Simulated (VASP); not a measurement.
# Zn14SnS16 (a cell with a defect): relaxation of the atoms with PBE

System: Zn14SnS16 (a cell with a defect).

```xyz
31
Lattice="-5.4437 5.4437 -5.4437 5.4437 5.4437 5.4437 5.4437 -5.4437 -5.4437" Properties=species:S:1:pos:R:3 pbc="T T T"
Sn    0.0000    0.0000    0.0000
Zn    5.4437   -2.7218   -2.7218
Zn    5.4437    0.0000    0.0000
Zn    5.4437    2.7218    2.7218
Zn    2.7218   -2.7218   -5.4437
Zn    2.7218    0.0000   -2.7218
Zn    2.7218    5.4437    2.7218
Zn    0.0000    0.0000   -5.4437
Zn    0.0000    2.7218   -2.7218
Zn    0.0000    5.4437    0.0000
Zn    5.4437    2.7218   -2.7218
Zn   -2.7218    2.7218   -5.4437
Zn   -2.7218    5.4437   -2.7218
Zn    2.7218    2.7218   -5.4437
Zn    2.7218    5.4437   -2.7218
S     4.0827   -4.0827   -4.0827
S     4.0827   -1.3609   -1.3609
S     4.0827    1.3609    1.3609
S     4.0827    4.0827    4.0827
S     1.3609   -1.3609   -4.0827
S     1.3609    1.3609   -1.3609
S     1.3609    4.0827    1.3609
S     6.8046    1.3609   -1.3609
S    -1.3609    1.3609   -4.0827
S    -1.3609    4.0827   -1.3609
S     4.0827    1.3609   -4.0827
S     4.0827    4.0827   -1.3609
S    -4.0827    4.0827   -4.0827
S     1.3609    1.3609   -6.8046
S     1.3609    4.0827   -4.0827
S     1.3609    6.8046   -1.3609
```

* Program: VASP 6.6.1
* Task: relaxation of the atoms
* Functional: PBE
* Potentials or basis: VASP PAW PBE potentials, release 64 (Sn_d, Zn, S)
* Cutoff: 450 eV
* k mesh: 1 × 1 × 1
* Occupations: fermi-dirac, width 0.01 eV
* Spin: no spin polarisation
* Dipole correction: no
* Further INCAR settings: LREAL = Auto; ALGO = Normal; EDIFF = 1e-07; IBRION = 2; EDIFFG = -0.02; NSW = 90

The energy gained by relaxing is 28.6 meV/atom. The ionic steps are 18, the pressure after relaxing is 0.9 GPa and the largest force after relaxing is 0.017 eV/Å. The band gap on the k mesh is 1.26 eV.

Forces in eV/Å, atoms in the order of the input:
```
Sn  -0.011 -0.011 -0.004
Zn   0.006  0.004  0.002
Zn   0.003 -0.003 -0.001
Zn   0.008  0.007 -0.001
Zn   0.001  0.004  0.002
Zn   0.002 -0.001 -0.002
Zn   0.007  0.008 -0.001
Zn  -0.001 -0.001  0.009
Zn  -0.001  0.002 -0.002
Zn  -0.003  0.003 -0.001
Zn  -0.002 -0.004  0.005
Zn   0.004  0.001  0.002
Zn   0.004  0.006  0.002
Zn  -0.003 -0.003  0.006
Zn  -0.004 -0.002  0.005
S   -0.001  0.005  0.000
S    0.000  0.007 -0.002
S   -0.007 -0.010 -0.002
S    0.000  0.000  0.010
S    0.008 -0.003 -0.004
S   -0.003 -0.003 -0.017
S   -0.010 -0.007 -0.002
S    0.004 -0.003  0.000
S   -0.003  0.008 -0.004
S    0.007  0.000 -0.002
S   -0.001 -0.002  0.005
S   -0.005 -0.005 -0.007
S    0.005 -0.001  0.000
S    0.000  0.000  0.004
S   -0.002 -0.001  0.005
S   -0.003  0.004  0.000
```

Step by step:
| step | energy change (eV) | largest force (eV/Å) | pressure (GPa) |
| --- | --- | --- | --- |
| 1 | 0.0000 | 1.1491 | 1.39 |
| 2 | -0.5157 | 0.7636 | 1.34 |
| 3 | -0.6648 | 1.0073 | 1.43 |
| 4 | -0.7822 | 0.3677 | 1.31 |
| 5 | -0.7849 | 0.5325 | 1.30 |
| 6 | -0.8414 | 0.2681 | 1.19 |
| 7 | -0.8547 | 0.1821 | 1.12 |
| 8 | -0.8696 | 0.1290 | 1.09 |
| 9 | -0.8727 | 0.2452 | 1.07 |
| 10 | -0.8810 | 0.0951 | 1.00 |
| 11 | -0.8811 | 0.1288 | 0.99 |
| 12 | -0.8840 | 0.0397 | 0.95 |
| 13 | -0.8840 | 0.0410 | 0.94 |
| 14 | -0.8847 | 0.0418 | 0.94 |
| 15 | -0.8848 | 0.0539 | 0.94 |
| 16 | -0.8852 | 0.0299 | 0.94 |
| 17 | -0.8852 | 0.0359 | 0.94 |
| 18 | -0.8855 | 0.0169 | 0.94 |

Final structure:
```cif
data_structure
_symmetry_space_group_name_H-M 'P 1'
_symmetry_Int_Tables_number 1
_cell_length_a 9.4287
_cell_length_b 9.4287
_cell_length_c 9.4287
_cell_angle_alpha 109.471
_cell_angle_beta 109.471
_cell_angle_gamma 109.471
_cell_volume 645.26
loop_
_atom_site_label
_atom_site_type_symbol
_atom_site_fract_x
_atom_site_fract_y
_atom_site_fract_z
_atom_site_occupancy
Sn1 Sn 0.00684 0.00497 0.00684 1
Zn1 Zn 0.01122 0.27535 0.75951 1
Zn2 Zn 0.99716 0.50020 0.48753 1
Zn3 Zn 0.99775 0.74043 0.26334 1
Zn4 Zn 0.26154 0.99987 0.75088 1
Zn5 Zn 0.24891 0.24792 0.50132 1
Zn6 Zn 0.26334 0.74043 0.99775 1
Zn7 Zn 0.50235 0.99212 0.50235 1
Zn8 Zn 0.50132 0.24792 0.24891 1
Zn9 Zn 0.48753 0.50020 0.99716 1
Zn10 Zn 0.49135 0.74088 0.73010 1
Zn11 Zn 0.75088 0.99987 0.26154 1
Zn12 Zn 0.75951 0.27535 0.01122 1
Zn13 Zn 0.73855 0.48983 0.73855 1
Zn14 Zn 0.73010 0.74088 0.49135 1
S1 S 0.00139 0.00168 0.74430 1
S2 S 0.00021 0.25189 0.49976 1
S3 S 0.01263 0.50142 0.25089 1
S4 S 0.99977 0.74099 0.99977 1
S5 S 0.25047 0.99961 0.49979 1
S6 S 0.25726 0.26411 0.25726 1
S7 S 0.25089 0.50142 0.01263 1
S8 S 0.24967 0.74841 0.74786 1
S9 S 0.49979 0.99961 0.25047 1
S10 S 0.49976 0.25189 0.00021 1
S11 S 0.49849 0.49989 0.74890 1
S12 S 0.48983 0.74187 0.48983 1
S13 S 0.74430 0.00168 0.00139 1
S14 S 0.75042 0.25100 0.75042 1
S15 S 0.74890 0.49989 0.49849 1
S16 S 0.74786 0.74841 0.24967 1
```

Levels at points of the mesh, in eV from the valence-band top:
| k point | band 135 | band 136 | band 137 | band 138 | band 139 | band 140 | band 141 | band 142 | band 143 | band 144 |
| --- | --- | --- | --- | --- | --- | --- | --- | --- | --- | --- |
| (0.00, 0.00, 0.00) | -0.72 | -0.60 | -0.20 | -0.03 | 0.00 | 1.26 | 2.52 | 2.85 | 2.91 | 3.01 |

It took 36 min on 1 thread of AMD EPYC 7R43 64-Core Processor (Zen 3) (shared host), peak memory 0.73 GiB.

Caveat: the k points lie up to 0.82 Å⁻¹ apart; spin-orbit coupling is left out, which moves the levels of the heavy elements.
